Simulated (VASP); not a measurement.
A run of VASP 6.6.1 is set up as follows.

File INCAR:

```
PREC = Accurate
ENCUT = 520
EDIFF = 1E-6
ISMEAR = 0
SIGMA = 0.1
LREAL = F
LASPH = T
NELM = 80
ALGO = Normal
ISIF = 2
LWAVE = F
LCHARG = T
GGA = PE
LELF = T
LVHAR = T
NBANDS = 31
```

Contents of KPOINTS:

```
Automatic mesh
0
Gamma
  12 12 12
```

The input POSCAR:

```
ZrN2
1.0
   -2.1002429587      2.1002429587      5.2776746368
    2.1002429587     -2.1002429587      5.2776746368
    2.1002429587      2.1002429587     -5.2776746368
Zr N
2 4
Direct
    0.0000000000      0.0000000000      0.0000000000
    0.7500000000      0.2500000000      0.5000000000
    0.7894894304      0.7894894304      0.0000000000
    0.2105105696      0.2105105696      0.0000000000
    0.9605105696      0.4605105696      0.5000000000
    0.5394894304      0.0394894304      0.5000000000
```

Potentials or basis: VASP PAW PBE potentials, release 64 (Zr_sv, N).

Run with:

```console
$ cat potpaw_PBE.64/Zr_sv/POTCAR potpaw_PBE.64/N/POTCAR > POTCAR
$ mpirun -np 1 vasp_std > vasp.out
```

(1) Predict the largest force.

(2) What does it give for the band gap on the k mesh?

(3) Estimate the pressure.

## Answers

(1) 0.005 eV/Å.

(2) zero (bands 22 and 23 overlap by 0.32 eV).

(3) 0.1 GPa.

The PBE single point behind this (6 atoms in its input) needed 7.2 min of wall time on one MPI rank of Intel Xeon 6975P-C (Granite Rapids). The host was shared, so the time is rough.
